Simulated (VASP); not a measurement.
# YHg (Pm-3m) in VASP: single point with LDA

Aim: the single point of YHg with LDA.

Program: VASP 6.6.1. These are calculated values, not measurements. Logs are shortened: lines on timing, memory, paths and dates and some standing lists are left out, and cuts for length are marked.

## (1) The cell of the first run

It takes space group Pm-3m (No. 221, cubic). The conventional cell has a = 3.682 Å, b = 3.682 Å, c = 3.682 Å, α = 90.00°, β = 90.00°, γ = 90.00°. Y (site symmetry m-3m) has 8 Hg at 3.19 Å and 6 Y at 3.68 Å within 4.2 Å. Within 4.2 Å of Hg (site symmetry m-3m) lie 8 Y at 3.19 Å and 6 Hg at 3.68 Å.

## (2) Single point, LDA

File POSCAR:

```
YHg
1.0
    3.6820000000      0.0000000000      0.0000000000
    0.0000000000      3.6820000000      0.0000000000
    0.0000000000      0.0000000000      3.6820000000
Y Hg
1 1
Direct
    0.5000000000      0.5000000000      0.5000000000
    0.0000000000      0.0000000000      0.0000000000
```

File INCAR.step1:

```
SYSTEM = YHg
PREC = Accurate
ENCUT = 520
EDIFF = 1E-6
ISMEAR = -1
SIGMA = 0.08
LREAL = .FALSE.
LASPH = .TRUE.
NELM = 60
ALGO = Normal
ISIF = 2
LWAVE = .FALSE.
LCHARG = .TRUE.
LMAXMIX = 4
GGA = CA
NBANDS = 18
```

File KPOINTS.step1:

```
regular mesh
0
G
  11 11 11
  0 0 0
```

File INCAR.step2:

```
SYSTEM = YHg
PREC = Accurate
ENCUT = 520
EDIFF = 1E-6
ISMEAR = -5
SIGMA = 0.08
LREAL = .FALSE.
LASPH = .TRUE.
NELM = 60
ALGO = Normal
ISIF = 2
LWAVE = .FALSE.
LCHARG = .FALSE.
LMAXMIX = 4
GGA = CA
LORBIT = 11
NBANDS = 18
NEDOS = 1001
ICHARG = 11
```

File KPOINTS.step2:

```
regular mesh
0
G
  17 17 17
  0 0 0
```

Potentials or basis: VASP PAW LDA potentials, release 64 (Y_sv, Hg).

Started as:

```bash
> cat potpaw_LDA.64/Y_sv/POTCAR potpaw_LDA.64/Hg/POTCAR > POTCAR
> cp INCAR.step1 INCAR
> cp KPOINTS.step1 KPOINTS
> mpirun -np 1 vasp_std > vasp.out
> cp INCAR.step2 INCAR
> cp KPOINTS.step2 KPOINTS
> mpirun -np 1 vasp_std > vasp.out
```

OUTCAR:

```text
SYSTEM = YHg
   PREC = Accurate
   ENCUT = 520
   EDIFF = 1E-6
   ISMEAR = -5
   LREAL = .FALSE.
   LASPH = .TRUE.
   NELM = 60
   ISIF = 2
   GGA = CA
   LORBIT = 11
   ICHARG = 11

 ion  position               nearest neighbor table
   1  0.500  0.500  0.500-   2 3.19   2 3.19   2 3.19   2 3.19   2 3.19   2 3.19   2 3.19   2 3.19

   2  0.000  0.000  0.000-   1 3.19   1 3.19   1 3.19   1 3.19   1 3.19   1 3.19   1 3.19   1 3.19

  LATTYP: Found a simple cubic cell.
 ALAT       =     3.6820000000

  Lattice vectors:

 A1 = (   3.6820000000,   0.0000000000,   0.0000000000)
 A2 = (   0.0000000000,   3.6820000000,   0.0000000000)
 A3 = (   0.0000000000,   0.0000000000,   3.6820000000)

Analysis of symmetry for initial positions (statically):
=====================================================================
 Subroutine PRICEL returns:
 Original cell was already a primitive cell.

 Routine SETGRP: Setting up the symmetry group for a
 simple cubic supercell.

 Subroutine GETGRP returns: Found 48 space group operations
 (whereof 48 operations were pure point group operations)
 out of a pool of 48 trial point group operations.

The static configuration has the point symmetry O_h .

Analysis of symmetry for dynamics (positions and initial velocities):
=====================================================================
 Subroutine PRICEL returns:
 Original cell was already a primitive cell.

 Routine SETGRP: Setting up the symmetry group for a
 simple cubic supercell.

 Subroutine GETGRP returns: Found 48 space group operations
 (whereof 48 operations were pure point group operations)
 out of a pool of 48 trial point group operations.

The dynamic configuration has the point symmetry O_h .

 Subroutine INISYM returns: Found 48 space group operations
 (whereof 48 operations are pure point group operations),
 and found     1 'primitive' translations

----------------------------------------------------------------------------------------

                                     Primitive cell

  volume of cell :      49.9173

  direct lattice vectors                    reciprocal lattice vectors
     3.682000000  0.000000000  0.000000000     0.271591526  0.000000000  0.000000000
     0.000000000  3.682000000  0.000000000     0.000000000  0.271591526  0.000000000
     0.000000000  0.000000000  3.682000000     0.000000000  0.000000000  0.271591526

  length of vectors
     3.682000000  3.682000000  3.682000000     0.271591526  0.271591526  0.271591526

  position of ions in fractional coordinates (direct lattice)
     0.500000000  0.500000000  0.500000000
     0.000000000  0.000000000  0.000000000

  ion indices of the primitive-cell ions
   primitive index   ion index
                 1           1
                 2           2

----------------------------------------------------------------------------------------

 KPOINTS: regular mesh

Automatic generation of k-mesh.
 Grid dimensions read from file:
 generate k-points for:   17   17   17

 Generating k-lattice:

  Cartesian coordinates                     Fractional coordinates (reciprocal lattice)
     0.015975972  0.000000000  0.000000000     0.058823529  0.000000000  0.000000000
     0.000000000  0.015975972  0.000000000     0.000000000  0.058823529  0.000000000
     0.000000000  0.000000000  0.015975972     0.000000000  0.000000000  0.058823529

  Length of vectors
     0.015975972  0.015975972  0.015975972

  Shift w.r.t. Gamma in fractional coordinates (k-lattice)
     0.000000000  0.000000000  0.000000000

 TETIRR: Found   2433 inequivalent tetrahedra from    29478

 Subroutine IBZKPT returns following result:
 ===========================================

 Found    165 irreducible k-points:

 Following reciprocal coordinates:
            Coordinates               Weight
  0.000000  0.000000  0.000000      1.000000
  0.058824  0.000000  0.000000      6.000000
  0.117647  0.000000  0.000000      6.000000
  0.176471  0.000000  0.000000      6.000000
  0.235294  0.000000  0.000000      6.000000
  0.294118  0.000000  0.000000      6.000000
[... 16 lines left out ...]
  0.411765  0.117647  0.000000     24.000000
  0.470588  0.117647  0.000000     24.000000
 [... further k-points ...]
   k-points           NKPTS =    165   k-points in BZ     NKDIM =    165   number of bands    NBANDS=     18
   number of dos      NEDOS =   1001   number of ions     NIONS =      2
   total plane-waves  NPLWV =  21952
   dimension x,y,z NGX =    28 NGY =   28 NGZ =   28
   dimension x,y,z NGXF=    56 NGYF=   56 NGZF=   56
   ions per type =               1   1
   NGX,Y,Z   is equivalent  to a cutoff of  12.64, 12.64, 12.64 a.u.
   NGXF,Y,Z  is equivalent  to a cutoff of  25.28, 25.28, 25.28 a.u.
 SYSTEM =  YHg
   PREC   = accura    normal or accurate (medium, high low for compatibility)
   ISTART =      0    job   : 0-new  1-cont  2-samecut
   ICHARG =     11    charge: 1-file 2-atom 10-const
   ISPIN  =      1    spin polarized calculation?
   LNONCOLLINEAR =      F non collinear calculations
   LSORBIT =      F    spin-orbit coupling
   LASPH  =      T    aspherical Exc in radial PAW
   ENCUT  =  520.0 eV  38.22 Ry    6.18 a.u.   6.85  6.85  6.85*2*pi/ulx,y,z
   NELM   =     60;   NELMIN=  2; NELMDL=  0     # of ELM steps
   EDIFF  = 0.1E-05   stopping-criterion for ELM
   LREAL  =      F    real-space projection
   EDIFFG = 0.1E-04   stopping-criterion for IOM
   NSW    =      0    number of steps for IOM
   IBRION =     -1    ionic relax: 0-MD 1-quasi-New 2-CG
   NFREE  =      0    steps in history (QN), initial steepest desc. (CG)
   ISIF   =      2    stress and relaxation
   ISYM   =      2    0-nonsym 1-usesym 2-fastsym
   POTIM  = 0.5000    time-step for ionic-motion
   TEBEG  =    0.0;   TEEND  =   0.0 temperature during run
   PSTRESS=    0.0 pullay stress
   NELECT =      23.0000    total number of electrons
   NUPDOWN=      -1.0000    fix difference up-down
   EMIN   =  10.00;   EMAX   =-10.00  energy-range for DOS
   EFERMI =   0.00;   METHOD = LEGACY
   ISMEAR =    -5;   SIGMA  =   0.08  broadening in eV -4-tet -1-fermi 0-gaus
   EFERMI_NEDOS =   21; number of points for ismear=-14 and -15
   IALGO  =     38    algorithm
   IMIX   =      4    mixing-type and parameters
     AMIX     =   0.40;   BMIX     =  1.00
     AMIX_MAG =   1.60;   BMIX_MAG =  1.00
  volume/ion in A,a.u.               =      24.96       168.43
  Fermi-wavevector in a.u.,A,eV,Ry     =   1.264446  2.389457 21.753321  1.598824
  Thomas-Fermi vector in A             =   2.397751
   LORBIT       =     11    0 simple, 1 ext, 2 COOP (PROOUT), +10 PAW based schemes
   GGA     = CA    functional components
   LHFCALC =     F    Hartree Fock is set to
   AEXX    =    0.0000 exact exchange contribution
   IVDW    =     0    specifies the selected vdW correction
   LEPSILON=     F    determine dielectric tensor
   LRPA    =     F    only Hartree local field effects (RPA)
 non-spin polarized calculation
 Fermi weights with tetrahedron method with Bloechl corrections
  energy-cutoff  :      520.00
  volume of cell :       49.92
 maximum number of plane-waves:      1360
 NGX is ok and might be reduce to    28

 number of electron      23.0000003 magnetization

 Free energy of the ion-electron system (eV)
  ---------------------------------------------------
  ext. energy  EPLUGINS =         0.00000000
  ---------------------------------------------------
  free energy    TOTEN  =        -9.18357349 eV

  energy without entropy =       -9.18357349  energy(sigma->0) =       -9.18357349

 E-fermi :   3.8650     XC(G=0): -10.8671

 val. band max:        3.9769873953   @ k =   0.1765   0.1765   0.1765
 cond. band min:       3.8554873772   @ k =   0.4706   0.0000   0.0000
 fundamental gap:     -0.1215000181
 Fermi energy:         3.8649782565

 k-point     1 :       0.0000    0.0000    0.0000
  band No.  band energies     occupation
      1     -39.0682      2.00000
      2     -19.0726      2.00000
      3     -19.0726      2.00000
      4     -19.0726      2.00000
      5      -4.1551      2.00000
      6      -3.9361      2.00000
[... 10 lines left out ...]
     17       8.2964      0.00000
     18       8.2964      0.00000

 k-point     2 :       0.0588    0.0000    0.0000
  band No.  band energies     occupation
      1     -39.0677      2.00000
      2     -19.0820      2.00000
      3     -19.0720      2.00000
      4     -19.0720      2.00000
      5      -4.1057      2.00000
      6      -3.9310      2.00000
[... 10 lines left out ...]
     17       8.7211      0.00000
     18       8.7211      0.00000

 k-point     3 :       0.1176    0.0000    0.0000
  band No.  band energies     occupation
      1     -39.0660      2.00000
      2     -19.1085      2.00000
      3     -19.0703      2.00000
      4     -19.0703      2.00000
      5      -3.9753      2.00000
      6      -3.9162      2.00000
[... 10 lines left out ...]
     17       9.4007      0.00000
     18       9.4007      0.00000

 k-point     4 :       0.1765    0.0000    0.0000
  band No.  band energies     occupation
      1     -39.0635      2.00000
      2     -19.1485      2.00000
      3     -19.0677      2.00000
      4     -19.0677      2.00000
      5      -3.8936      2.00000
      6      -3.8595      2.00000
[... 10 lines left out ...]
     17      10.1403      0.00000
     18      10.1403      0.00000

 k-point     5 :       0.2353    0.0000    0.0000
  band No.  band energies     occupation
      1     -39.0605      2.00000
      2     -19.1962      2.00000
      3     -19.0646      2.00000
      4     -19.0646      2.00000
      5      -3.8661      2.00000
      6      -3.7742      2.00000
[... 10 lines left out ...]
     17      10.9197      0.00000
     18      10.9197      0.00000

 k-point     6 :       0.2941    0.0000    0.0000
  band No.  band energies     occupation
      1     -39.0574      2.00000
      2     -19.2450      2.00000
      3     -19.0613      2.00000
      4     -19.0613      2.00000
      5      -3.8372      2.00000
      6      -3.6947      2.00000
[... 10 lines left out ...]
     17      11.7337      0.00000
     18      11.7337      0.00000

 k-point     7 :       0.3529    0.0000    0.0000
  band No.  band energies     occupation
      1     -39.0546      2.00000
      2     -19.2883      2.00000
      3     -19.0584      2.00000
      4     -19.0584      2.00000
      5      -3.8109      2.00000
      6      -3.6256      2.00000
[... 10 lines left out ...]
     17      12.5800      0.00000
     18      12.5813      0.00000

 k-point     8 :       0.4118    0.0000    0.0000
  band No.  band energies     occupation
      1     -39.0525      2.00000
      2     -19.3207      2.00000
      3     -19.0562      2.00000
      4     -19.0562      2.00000
      5      -3.7909      2.00000
      6      -3.5743      2.00000
[... 10 lines left out ...]
     17      12.9550      0.00000
     18      13.1755      0.00000
[... 229 lines left out ...]
     17       9.2217      0.00000
     18      10.5830      0.00000

 k-point    20 :       0.2353    0.1176    0.0000
  band No.  band energies     occupation
      1     -39.0584      2.00000
      2     -19.1923      2.00000
      3     -19.0982      2.00000
      4     -19.0617      2.00000
      5      -3.8339      2.00000
      6      -3.7047      2.00000
[... 10 lines left out ...]
     17       9.8464      0.00000
     18      11.2351      0.00000

 k-point    21 :       0.2941    0.1176    0.0000
  band No.  band energies     occupation
      1     -39.0553      2.00000
      2     -19.2402      2.00000
      3     -19.0943      2.00000
      4     -19.0582      2.00000
      5      -3.8059      2.00000
      6      -3.6399      2.00000
[... 10 lines left out ...]
     17      10.4548      0.00000
     18      11.9392      0.00000

 k-point    22 :       0.3529    0.1176    0.0000
  band No.  band energies     occupation
      1     -39.0526      2.00000
      2     -19.2829      2.00000
      3     -19.0907      2.00000
      4     -19.0550      2.00000
      5      -3.7816      2.00000
      6      -3.5854      2.00000
[... 10 lines left out ...]
     17      11.0072      0.00000
     18      12.6817      0.00000

 k-point    23 :       0.4118    0.1176    0.0000
  band No.  band energies     occupation
      1     -39.0505      2.00000
      2     -19.3147      2.00000
      3     -19.0881      2.00000
      4     -19.0527      2.00000
      5      -3.7636      2.00000
      6      -3.5567      2.00000
[... 10 lines left out ...]
     17      11.4526      0.00000
     18      13.1931      0.00000

 k-point    24 :       0.4706    0.1176    0.0000
  band No.  band energies     occupation
      1     -39.0493      2.00000
      2     -19.3317      2.00000
      3     -19.0866      2.00000
      4     -19.0514      2.00000
      5      -3.7540      2.00000
      6      -3.5518      2.00000
[... 10 lines left out ...]
     17      11.7130      0.00000
     18      13.0119      0.00000

 [... further k-points ...]

------------------------ aborting loop because EDIFF is reached ----------------------------------------

  FORCE on cell =-STRESS in cart. coord.  units (eV):
  Direction    XX          YY          ZZ          XY          YZ          ZX
  --------------------------------------------------------------------------------------
  -------------------------------------------------------------------------------------
  Total       -0.9166042     -0.9166042     -0.9166042      0.0000000      0.0000000      0.0000000
  in kB      -29.4198914    -29.4198914    -29.4198914      0.0000000      0.0000000      0.0000000
  external PRESSURE =     -29.4198914 kB  Pullay stress =       0.0000000 kB

 VOLUME and BASIS-vectors are now :
 -----------------------------------------------------------------------------
  energy-cutoff  :      520.00
  volume of cell :       49.92
      direct lattice vectors                 reciprocal lattice vectors
     3.682000000  0.000000000  0.000000000     0.271591526  0.000000000  0.000000000
     0.000000000  3.682000000  0.000000000     0.000000000  0.271591526  0.000000000
     0.000000000  0.000000000  3.682000000     0.000000000  0.000000000  0.271591526

 POSITION                                       TOTAL-FORCE (eV/Angst)
 -----------------------------------------------------------------------------------
      1.84100      1.84100      1.84100         0.000000      0.000000      0.000000
      0.00000      0.00000      0.00000         0.000000      0.000000      0.000000
 -----------------------------------------------------------------------------------
    total drift:                                0.000000      0.000000      0.000000

  FREE ENERGIE OF THE ION-ELECTRON SYSTEM (eV)
  ---------------------------------------------------
  free  energy   TOTEN  =        -9.1835734890 eV

  energy  without entropy=       -9.1835734890  energy(sigma->0) =       -9.18357349

 total charge

# of ion       s       p       d       f       tot
--------------------------------------------------
    1        2.223   6.324   0.877   0.022   9.446
    2        0.894   0.510   9.214   0.000  10.618
--------------------------------------------------
tot          3.118   6.834  10.091   0.022  20.064
```

Run time: 2.1 min. Hardware: 1 thread of Intel Xeon 8481C, shared host; peak memory 0.29 GiB.

What came out:

```yaml
Valence_electrons_inside_the_program's_atomic_spheres: Y 9.45; Hg 10.62
```

Levels at points of the mesh, in eV from the Fermi level:
| k point | band 9 | band 10 | band 11 | band 12 | band 13 | band 14 | band 15 | band 16 |
| --- | --- | --- | --- | --- | --- | --- | --- | --- |
| (0.00, 0.00, 0.00) | -7.23 | -7.23 | 0.23 | 0.23 | 3.77 | 3.77 | 3.77 | 4.43 |

Caveat: spin-orbit coupling is left out, which moves the levels of the heavy elements.
